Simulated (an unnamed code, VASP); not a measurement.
# WSe2 in VASP and in the unnamed code

INCAR

```
PREC = Accurate
ENCUT = 520
EDIFF = 1E-6
ISMEAR = 0
SIGMA = 0.05
LREAL = F
LASPH = T
NELM = 80
ALGO = Normal
ISIF = 2
LWAVE = F
LCHARG = F
LDIPOL = T
IDIPOL = 3
DIPOL = 0.5 0.5 0.390
GGA = PE
IVDW = 12
NBANDS = 35
```

Contents of KPOINTS:

```
Automatic mesh
0
Gamma
  9 9 1
```

File POSCAR:

```
WSe2
1.0
    3.2854926209      0.0000000000      0.0000000000
   -1.6427463104      2.8453200736      0.0000000000
    0.0000000000      0.0000000000     24.2386466044
Se W
4 2
Direct
    0.3333333333      0.6666666667      0.1856539300
    0.3333333333      0.6666666667      0.3246601772
    0.3333333333      1.0000000000      0.4550304925
    0.3333333333      1.0000000000      0.5940367397
    0.6666666667      0.3333333333      0.2551570536
    0.6666666667      0.6666666667      0.5245336161
```

Input for the unnamed code:

```yaml
crystal:
  lattice:
    - [3.2854926209, 0.0, 0.0]
    - [-1.6427463104, 2.8453200736, 0.0]
    - [0.0, 0.0, 24.2386466044]
  atoms:
    - { symbol: Se, position: [0.3333333333, 0.6666666667, 0.18565393] }
    - { symbol: W, position: [0.6666666667, 0.3333333333, 0.2551570536] }
    - { symbol: Se, position: [0.3333333333, 0.6666666667, 0.3246601772] }
    - { symbol: Se, position: [0.3333333333, 1.0, 0.4550304925] }
    - { symbol: W, position: [0.6666666667, 0.6666666667, 0.5245336161] }
    - { symbol: Se, position: [0.3333333333, 1.0, 0.5940367397] }
basis:
  ecutwfc: 420
kpoints:
  mp_grid: { grid: [9, 9, 1] }
hamiltonian:
  xc: pbe
  pseudopotentials: { kind: paw, paw: { folder: soft_1 } }
  dispersion: d3bj
scf:
  occupations: { method: gaussian, width: 0.05 }
output:
  forces: true
  eigenvalues: true
efield:
  axis: 3
  dipole_correction: true
  ramp_width: 0.04
```

Alike in both runs: task single point; functional PBE; dispersion D3(BJ); k mesh 9 × 9 × 1; occupations gaussian, width 0.05 eV; no spin polarisation.

```csv
,VASP,unnamed code
version,VASP 6.6.1,unnamed code
potentials or method,"VASP PAW PBE potentials, release 64 (Se, W_sv)","scalar-relativistic, plane waves, PAW"
plane-wave cutoff (eV),520,420
valence electrons in the cell,52,92
```

```csv
,VASP,unnamed code,unnamed code less VASP
gap on the k mesh at the Fermi level (eV),1.41,1.41,+0.004
least direct gap on the mesh (eV),1.64,1.64,+0.004
rms of the force components (eV/Å),0.050,0.059,+0.0089
```

VASP's potentials hold 52 valence electrons a cell and the unnamed code's 92, so a difference there can come from the potentials and not from the codes.

Neither program's run includes spin-orbit coupling.

Run times:

- unnamed code: 65 s of wall time on 2 threads of an Intel Xeon at 2.5 GHz (Skylake/Cascade Lake), started by `dft run input.yaml --threads 2 --pin off --max-ram 6144MiB --backend cpu --events-out ev --progress --plain --runs-dir out`.

Each time is that of a single run on a shared host, so it is rough. A time includes anything else that the run computed. The unnamed code was a development build.
